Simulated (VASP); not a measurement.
# Tl12H (a cell with a defect) in VASP: notebook

The runs below take Tl12H (a cell with a defect) through single point, with PBEsol.

All numbers are computed with VASP 6.6.1; they aren't measurements. Logs are shortened: lines on timing, memory, paths and dates and some standing lists are left out, and cuts for length are marked.

### 1 The cell of the first run

The cell holds a defect, 13 atoms: a = 6.920 Å, b = 10.380 Å, c = 5.533 Å, α = 90.00°, β = 90.00°, γ = 120.00°.

### 2 Single point, PBEsol

INCAR reads:

```
SYSTEM = Tl12H
ALGO = Normal ; EDIFF = 1E-6
ENCUT = 520 ; GGA = PS
ISIF = 2 ; ISMEAR = -1
LASPH = .TRUE. ; LCHARG = .FALSE.
LREAL = .FALSE. ; LWAVE = .FALSE.
NBANDS = 90 ; NELM = 80
PREC = Accurate ; SIGMA = 0.15
```

KPOINTS reads:

```
k-points
0
G
  3 2 3
  0 0 0
```

POSCAR reads:

```
Tl12H
1.0
    6.9200000000      0.0000000000      0.0000000000
   -5.1900000000      8.9893440000      0.0000000000
    0.0000000000      0.0000000000      5.5325400000
Tl H
12 1
Direct
    0.0093157076      0.0028255677     -0.0168457887
    0.1268265592      0.2116839672      0.4599695619
    0.0035710346      0.3074974103     -0.0010483431
    0.1956069672      0.5879961875      0.5383783940
    0.0277047182      0.6513712235      0.0336554277
    0.1263386760      0.8779506046      0.4934261659
    0.4427459575     -0.0375333283     -0.0098688848
    0.6497705579      0.2165341542      0.4372675118
    0.5093555799      0.3381003108      0.0141707064
    0.7016360054      0.5854376026      0.5394448120
    0.5619686951      0.6981933276      0.0278353161
    0.6445286517      0.8943811695      0.4934442408
    0.6651591720      0.2297498015      0.8513449519
```

Potentials or basis: VASP PAW PBE potentials, release 64 (Tl_d, H).

Started as:

```
$ cat potpaw_PBE.64/Tl_d/POTCAR potpaw_PBE.64/H/POTCAR > POTCAR
$ mpirun -np 1 vasp_std > vasp.out
```

OUTCAR:

```text
SYSTEM = Tl12H
   EDIFF = 1E-6
   ENCUT = 520
   GGA = PS
   ISIF = 2
   ISMEAR = -1
   LASPH = .TRUE.
   LREAL = .FALSE.
   NELM = 80
   PREC = Accurate

 ion  position               nearest neighbor table
   1  0.009  0.003  0.983-  11 3.14   3 3.18   7 3.23   2 3.25   6 3.28   6 3.37   2 3.46   9 3.47
                            12 3.48  12 3.57   5 3.72   7 3.73
   2  0.127  0.212  0.460-   3 3.01   1 3.25  12 3.32   8 3.33   9 3.37   3 3.38   1 3.46   6 3.47
                             8 3.60   4 3.72   9 3.83  10 3.95
   3  0.004  0.307  0.999-  13 2.22   2 3.01   1 3.18   8 3.23   9 3.35   2 3.38   5 3.49   4 3.59
                             9 3.59   7 3.74   8 3.77   4 3.91  11 3.97
   4  0.196  0.588  0.538-  12 3.15   5 3.17   5 3.22   6 3.29  10 3.41  11 3.49  10 3.52  11 3.58
                             3 3.59   2 3.72   8 3.86   3 3.91
   5  0.028  0.651  0.034-   7 3.08   4 3.17   4 3.22   6 3.30  10 3.39   9 3.43  10 3.44  11 3.48
                            11 3.49   3 3.49   6 3.65   1 3.72
   6  0.126  0.878  0.493-  10 3.00   1 3.28   4 3.29   5 3.30   7 3.35   1 3.37   7 3.38  12 3.42
                             2 3.47  12 3.50   8 3.58   5 3.65
   7  0.443  0.962  0.990-   5 3.08   1 3.23  11 3.24  12 3.31  12 3.35   6 3.35   8 3.37   6 3.38
                             9 3.69   1 3.73   3 3.74   8 3.82
   8  0.650  0.217  0.437-  13 2.29   9 3.04   3 3.23   2 3.33  12 3.34   7 3.37   6 3.58   2 3.60
                            10 3.71   9 3.73   3 3.77   7 3.82   4 3.86
   9  0.509  0.338  0.014-  13 2.11   8 3.04   3 3.35   2 3.37   5 3.43  10 3.44   1 3.47  11 3.57
                             3 3.59  10 3.66   7 3.69   8 3.73   2 3.83
  10  0.702  0.585  0.539-   6 3.00  11 3.28  11 3.38   5 3.39   4 3.41  12 3.43   9 3.44   5 3.44
                             4 3.52   9 3.66   8 3.71   2 3.95
  11  0.562  0.698  0.028-   1 3.14  12 3.15   7 3.24  10 3.28  10 3.38  12 3.47   5 3.48   4 3.49
                             5 3.49   9 3.57   4 3.58   3 3.97
  12  0.645  0.894  0.493-  11 3.15   4 3.15   7 3.31   2 3.32   8 3.34   7 3.35   6 3.42  10 3.43
                            11 3.47   1 3.48   6 3.50   1 3.57
  13  0.665  0.230  0.851-   9 2.11   3 2.22   8 2.29

  LATTYP: Found a simple monoclinic cell.
 ALAT       =     6.9200000000
 B/A-ratio  =     0.7995000000
 C/A-ratio  =     1.3228756993
 COS(beta)  =    -0.1889822302

  Lattice vectors:

 A1 = (   6.9200000000,   0.0000000000,   0.0000000000)
 A2 = (   0.0000000000,   0.0000000000,   5.5325400000)
 A3 = (  -1.7300000000,  -8.9893440000,   0.0000000000)

Analysis of symmetry for initial positions (statically):
=====================================================================
 Subroutine PRICEL returns:
 Original cell was already a primitive cell.

 Routine SETGRP: Setting up the symmetry group for a
[... 163 lines left out ...]
   IALGO  =     38    algorithm
   IMIX   =      4    mixing-type and parameters
     AMIX     =   0.40;   BMIX     =  1.00
     AMIX_MAG =   1.60;   BMIX_MAG =  1.00
  volume/ion in A,a.u.               =      26.47       178.65
  Fermi-wavevector in a.u.,A,eV,Ry     =   1.260246  2.381519 21.609028  1.588219
  Thomas-Fermi vector in A             =   2.393765
   LORBIT       =      0    0 simple, 1 ext, 2 COOP (PROOUT), +10 PAW based schemes
   GGA     = PS    functional components
   LHFCALC =     F    Hartree Fock is set to
   AEXX    =    0.0000 exact exchange contribution
   IVDW    =     0    specifies the selected vdW correction
   LEPSILON=     F    determine dielectric tensor
   LRPA    =     F    only Hartree local field effects (RPA)
 non-spin polarized calculation
  energy-cutoff  :      520.00
  volume of cell :      344.16
 maximum number of plane-waves:      9300
 NGX is ok and might be reduce to    54

 number of electron     156.9999999 magnetization

 Free energy of the ion-electron system (eV)
  ---------------------------------------------------
  ext. energy  EPLUGINS =         0.00000000
  ---------------------------------------------------
  free energy    TOTEN  =       -33.54460008 eV

  energy without entropy =      -33.13123980  energy(sigma->0) =      -33.33791994

 E-fermi :   6.4090     XC(G=0): -10.3728

 val. band max:        6.4038505931   @ k =   0.3333   0.5000   0.3333
 cond. band min:       6.4132718813   @ k =  -0.3333   0.5000   0.3333
 fundamental gap:      0.0094212881
 Fermi energy:         6.4090181331

 k-point     1 :       0.0000    0.0000    0.0000
  band No.  band energies     occupation
      1      -5.5802      2.00000
      2      -5.5579      2.00000
      3      -5.5329      2.00000
      4      -5.4858      2.00000
      5      -5.4739      2.00000
      6      -5.4642      2.00000
[... 919 lines left out ...]
     89       9.6313      0.00000
     90       9.9656      0.00000

------------------------ aborting loop because EDIFF is reached ----------------------------------------

  FORCE on cell =-STRESS in cart. coord.  units (eV):
  Direction    XX          YY          ZZ          XY          YZ          ZX
  --------------------------------------------------------------------------------------
  -------------------------------------------------------------------------------------
  Total        5.3546838      5.3506309      1.2790818     -0.2031260     -0.1405768      0.1008626
  in kB       24.9279037     24.9090360      5.9545677     -0.9456215     -0.6544337      0.4695503
  external PRESSURE =      18.5971692 kB  Pullay stress =       0.0000000 kB

 VOLUME and BASIS-vectors are now :
 -----------------------------------------------------------------------------
  energy-cutoff  :      520.00
  volume of cell :      344.16
      direct lattice vectors                 reciprocal lattice vectors
     6.920000000  0.000000000  0.000000000     0.144508671  0.083432117  0.000000000
    -5.190000000  8.989344000  0.000000000     0.000000000  0.111242823  0.000000000
     0.000000000  0.000000000  5.532540000     0.000000000  0.000000000  0.180748806

 POSITION                                       TOTAL-FORCE (eV/Angst)
 -----------------------------------------------------------------------------------
      0.04980      0.02540      5.43934         0.021066      0.026345     -0.136513
     -0.22100      1.90290      2.54480         0.371003      0.132872      0.723537
     -1.57120      2.76420      5.52674        -0.124064      0.632616     -0.635803
     -1.69810      5.28570      2.97860         0.250198     -0.613897     -0.041064
     -3.18890      5.85540      0.18620        -0.267737     -0.481366     -0.034733
     -3.68230      7.89220      2.72990         0.080072      0.690666      0.005187
     -1.93140      8.65194      5.47794         0.220952      0.455120     -0.147236
      3.37260      1.94650      2.41920        -0.020323     -0.025978      0.649136
      1.77000      3.03930      0.07840        -0.392341      0.397519     -0.371923
      1.81690      5.26270      2.98450        -0.332710     -0.796573     -0.033908
      0.26520      6.27630      0.15400        -0.009076     -0.573025     -0.119010
     -0.18170      8.03990      2.73000         0.136306      0.298524      0.212319
      3.41050      2.06530      4.71010         0.066654     -0.142821     -0.069989
 -----------------------------------------------------------------------------------
    total drift:                               -0.000471     -0.000137     -0.000362

  FREE ENERGIE OF THE ION-ELECTRON SYSTEM (eV)
  ---------------------------------------------------
  free  energy   TOTEN  =       -33.5446000816 eV

  energy  without entropy=      -33.1312398015  energy(sigma->0) =      -33.33791994
```

Run time: 8.8 min. Hardware: 1 thread of Intel Xeon Platinum 8259CL at 2.50GHz (Skylake/Cascade Lake), shared host; peak memory 0.56 GiB.

What came out:

| Item | Value |
| --- | --- |
| Free energy | -33.5446 eV |
| Pressure | 1.9 GPa |
| Largest force | 0.905 eV/Å |
| Band gap on the k mesh | zero (an odd number of electrons rules out a gap without spin polarisation) |

Forces on the atoms (eV/Å):
```
Tl   0.021  0.026 -0.137
Tl   0.371  0.133  0.724
Tl  -0.124  0.633 -0.636
Tl   0.250 -0.614 -0.041
Tl  -0.268 -0.481 -0.035
Tl   0.080  0.691  0.005
Tl   0.221  0.455 -0.147
Tl  -0.020 -0.026  0.649
Tl  -0.392  0.398 -0.372
Tl  -0.333 -0.797 -0.034
Tl  -0.009 -0.573 -0.119
Tl   0.136  0.299  0.212
H    0.067 -0.143 -0.070
```

Caveat: the k points lie up to 0.38 Å⁻¹ apart, too coarse for converged energies and pressures of a metal; the PAW data sets were made with another functional, which shifts forces and pressure a little; spin-orbit coupling is left out, which moves the levels of the heavy elements.

### 3 Single point, PBEsol

INCAR reads:

```
ALGO = Normal ; EDIFF = 1E-6
ENCUT = 520 ; GGA = PS
ISIF = 2 ; ISMEAR = -1
LASPH = T ; LCHARG = F
LREAL = F ; LWAVE = F
NBANDS = 90 ; NELM = 60
PREC = Accurate ; SIGMA = 0.15
```

KPOINTS reads:

```
k-points
0
Gamma
  3 2 3
```

POSCAR reads:

```
Tl12H
1.0
    6.9200000000      0.0000000000      0.0000000000
   -5.1900000000      8.9893440000      0.0000000000
    0.0000000000      0.0000000000      5.5325400000
Tl H
12 1
Direct
    0.0128150959      0.0039268716     -0.0303477246
    0.1146098960      0.2074567399      0.4598068880
    0.0106175806      0.3046384697     -0.0091278147
    0.2035259678      0.5898650669      0.5579715646
    0.0298593708      0.6359974654      0.0529594002
    0.1209491245      0.8860824550      0.4913475546
    0.4273425400     -0.0483795036     -0.0180748806
    0.6409777986      0.2145985291      0.4159753025
    0.5081087956      0.3458984326      0.0123089937
    0.7042241551      0.5880406846      0.5537601174
    0.5864073697      0.7062695565      0.0366739328
    0.6394404073      0.9006218919      0.4873349312
    0.7580737974      0.1105531171      0.7040708246
```

Potentials or basis: VASP PAW PBE potentials, release 64 (Tl_d, H).

Started as:

```
$ cat potpaw_PBE.64/Tl_d/POTCAR potpaw_PBE.64/H/POTCAR > POTCAR
$ mpirun -np 1 vasp_std > vasp.out
```

It took 7.2 min on 1 thread of Intel Xeon Platinum 8259CL at 2.50GHz (Skylake/Cascade Lake), shared host; peak memory 0.56 GiB.

The run converged. Its results:

```yaml
Free_energy: -33.2296 eV
Pressure: 2.3 GPa
Largest_force: 0.922 eV/Å
Band_gap_on_the_k_mesh: zero (an odd number of electrons rules out a gap without spin polarisation)
```

Forces on the atoms (eV/Å):
```
Tl   0.147  0.068  0.040
Tl   0.530  0.361  0.560
Tl  -0.505  0.576 -0.514
Tl   0.176 -0.557 -0.096
Tl  -0.221 -0.430  0.121
Tl   0.227  0.454 -0.127
Tl   0.148  0.580 -0.035
Tl  -0.123  0.151  0.585
Tl  -0.042  0.161 -0.481
Tl  -0.193 -0.704 -0.140
Tl  -0.129 -0.634 -0.102
Tl   0.078 -0.102  0.159
H   -0.093  0.075  0.030
```

Stress tensor (GPa, compression positive):
```
 2.67 -0.31  0.20
-0.31  2.74 -0.33
 0.20 -0.33  1.43
```

Levels at points of the mesh, in eV from the Fermi level:
```
           k point  band 75  band 76  band 77  band 78  band 79  band 80  band 81  band 82  band 83  band 84
(0.00, 0.00, 0.00)    -0.92    -0.87    -0.72    -0.48    -0.17     0.00     0.44     0.51     0.64     0.88
(0.00, 0.50, 0.00)    -1.38    -1.07    -0.71    -0.10    -0.06     0.38     0.51     0.61     0.93     1.27
```

Caveat: the k points lie up to 0.38 Å⁻¹ apart, too coarse for converged energies and pressures of a metal; the PAW data sets were made with another functional, which shifts forces and pressure a little; spin-orbit coupling is left out, which moves the levels of the heavy elements.

The gap in the log of VASP goes by the Fermi energy; the results here count the filled bands.